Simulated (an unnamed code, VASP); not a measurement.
## Two plane-wave programs on La

```
La
1.0
     3.59962    0.00000    0.00000
    -1.79981    3.11736    0.00000
     0.00000    0.00000   11.55244
La
4
Direct
  0.00000 0.00000 0.00000
  0.00000 0.00000 0.50000
  0.33333 0.66667 0.75000
  0.66667 0.33333 0.25000
```

Alike in both runs: task single point; functional LDA; k mesh 8 × 8 × 3; occupations fermi-dirac, width 0.1 eV; no spin polarisation.

|  | VASP | unnamed code |
| --- | --- | --- |
| version | VASP 6.6.1 | unnamed code |
| potentials or method | VASP PAW LDA potentials, release 64 (La), cutoff 520 eV | plane waves (420 eV) with PAW, scalar-relativistic |
| valence electrons in the cell | 44 | 44 |

|  | VASP | unnamed code | unnamed code less VASP |
| --- | --- | --- | --- |
| pressure (GPa) | -0.2 | -0.1 | +0.09 |
| traceless stress, the component that is largest in VASP (GPa) | 0.15 | 0.16 | +0.009 |

LDA's correlation is that of Perdew and Zunger in VASP and of Perdew and Wang (1992) in the unnamed code.

Spin-orbit coupling is off throughout.

Cost of the runs:

|  | VASP | unnamed code |
| --- | --- | --- |
| wall time | not given | 2.6 s |
| run on | 1 core | 2 threads |
| processor | Intel Xeon 6975P-C | Arm Neoverse V1 |
| launch command | `mpirun -np 1 vasp_std > vasp.out` | `dft run input.yaml --threads 2 --pin off --max-ram 5120MiB --backend cpu --events-out ev --progress --plain --runs-dir out` |

Each run was timed once on a host shared with other jobs, which can slow it. A run may also have computed things that aren't shown. The unnamed code was a development build. These times show the scale of the cost.
